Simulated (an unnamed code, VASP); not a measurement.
TiAl3 in VASP and in the unnamed code

File INCAR:

```
SYSTEM = TiAl3
ALGO     = Fast           ! electronic algorithm
EDIFF    = 1E-6           ! SCF threshold, eV
ENCUT    = 520            ! plane-wave cutoff, eV
GGA      = PS             ! functional
ISIF     = 2              ! what is computed and relaxed
ISMEAR   = 0              ! smearing method
LASPH    = .TRUE.         ! aspherical terms in the spheres
LCHARG   = .FALSE.        ! write CHGCAR
LREAL    = .FALSE.        ! projectors in reciprocal space
LWAVE    = .FALSE.        ! write WAVECAR
NBANDS   = 18             ! bands
NELM     = 100            ! most SCF steps
PREC     = Accurate       ! precision mode
SIGMA    = 0.15           ! smearing width, eV
```

Contents of KPOINTS:

```
k-points
0
G
  12 12 12
  0 0 0
```

The input POSCAR:

```
TiAl3
1.0
    3.8298944658      0.0000000000      0.0000000000
    0.0000000000      3.8298944658      0.0000000000
    0.0000000000      0.0000000000      3.8891196379
Ti Al
1 3
Direct
    0.0000000000      0.0000000000      0.0000000000
    0.5000000000      0.5000000000      0.0000000000
    0.5000000000      0.0000000000      0.5000000000
    0.0000000000      0.5000000000      0.5000000000
```

Input for the unnamed code:

```yaml
crystal:
  lattice:
    - [3.8298944658, 0.0, 0.0]
    - [0.0, 3.8298944658, 0.0]
    - [0.0, 0.0, 3.8891196379]
  atoms:
    - { symbol: Ti, position: [0.0, 0.0, 0.0] }
    - { symbol: Al, position: [0.5, 0.5, 0.0] }
    - { symbol: Al, position: [0.5, 0.0, 0.5] }
    - { symbol: Al, position: [0.0, 0.5, 0.5] }
basis:
  ecutwfc: 420
kpoints:
  mp_grid: { grid: [12, 12, 12] }
hamiltonian:
  xc: pbesol
scf:
  occupations: { method: gaussian, width: 0.15 }
output:
  forces: true
  stress: true
  eigenvalues: true
  write_density: true
  write_potential: true
  elf: true
  volumetric_format: npy
```

Change from the starting cell: strain -0.030 along x and y, -0.015 along z, atoms carried along.

Alike in both runs: task single point; functional PBEsol; k mesh 12 × 12 × 12; occupations gaussian, width 0.15 eV; no spin polarisation.

|  | VASP | unnamed code |
| --- | --- | --- |
| version | VASP 6.6.1 | unnamed code |
| potentials or method | VASP PAW PBE potentials, release 64 (Ti_sv, Al) | scalar-relativistic, plane waves, PAW |
| plane-wave cutoff (eV) | 520 | 420 |
| valence electrons in the cell | 21 | 21 |

```tsv
	VASP	unnamed code	unnamed code less VASP
gap on the k mesh at the Fermi level (eV)	none	none	-
pressure (GPa)	10.0	10.0	-0.06
traceless stress, the component that is largest in VASP (GPa)	-1.57	-1.57	+0.002
```

VASP's potentials were made for PBE, not for PBEsol. A gap of «none» marks a metal or a gap that the smearing closes.

Cost of the runs:

- unnamed code: 4.9 s of wall time on 2 threads of an Arm Neoverse V2, started by `dft run input.yaml --threads 2 --pin off --max-ram 5120MiB --backend cpu --events-out ev --progress --plain --runs-dir out`.

Each run was timed once on a host shared with other jobs, which can slow it. A run may also have computed things that aren't shown. The unnamed code was a development build. These times show the scale of the cost.
